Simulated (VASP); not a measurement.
Here is a VASP 6.6.1 calculation.

File INCAR:

```
SYSTEM = ReS
PREC = Accurate
ENCUT = 600
EDIFF = 1E-7
ISMEAR = 0
SIGMA = 0.1
LREAL = .False.
LASPH = .True.
NELM = 120
ALGO = Normal
ISIF = 3
LWAVE = .False.
LCHARG = .False.
GGA = PE
IBRION = 2
NSW = 100
EDIFFG = -0.01
GGA_COMPAT = .False.
NELMIN = 4
```

The input KPOINTS:

```
Automatic mesh
0
Gamma
  14 14 14
  0 0 0
```

File POSCAR:

```
ReS
1.0
    0.0000000000      2.4629411560      2.4629411560
    2.4629411560      0.0000000000      2.4629411560
    2.4629411560      2.4629411560      0.0000000000
Re S
1 1
Direct
    0.0000000000      0.0000000000      0.0000000000
    0.5000000000      0.5000000000      0.5000000000
```

Potentials or basis: VASP PAW PBE potentials, release 64 (Re, S).

Command:

```console
$ cat potpaw_PBE.64/Re/POTCAR potpaw_PBE.64/S/POTCAR > POTCAR
$ mpirun -np 1 vasp_std > vasp.out
```

Question: Estimate the relaxed volume.

Answer: 15.01 Å³/atom.

Question: What does it give for the space group after relaxing (to 0.1 Å)?

Answer: Fm-3m (No. 225).

Question: What does it give for the relaxed cell?

Answer: a = 3.488 Å, b = 3.488 Å, c = 3.488 Å, α = 60.00°, β = 60.00°, γ = 60.00°.

Question: Predict the band gap on the k mesh.

Answer: Zero (an odd number of electrons rules out a gap without spin polarisation).

Step by step:
| step | energy change (eV) | largest force (eV/Å) | pressure (GPa) | volume (Å³) |
| --- | --- | --- | --- | --- |
| 1 | 0.0000 | 0.0000 | 0.89 | 29.88 |
| 2 | 0.0007 | 0.0000 | -1.51 | 30.24 |
| 3 | -0.0004 | 0.0000 | 0.01 | 30.01 |

Caveat: spin-orbit coupling is left out, which moves the levels of the heavy elements; an odd number of electrons without spin polarisation forces a metal; a magnetic or distorted state may lie lower.

Timing: the PBE cell relaxation behind this (2 atoms in its input) needed 85 s of wall time on one MPI rank of Intel Xeon (Emerald Rapids). The host was shared with other jobs.
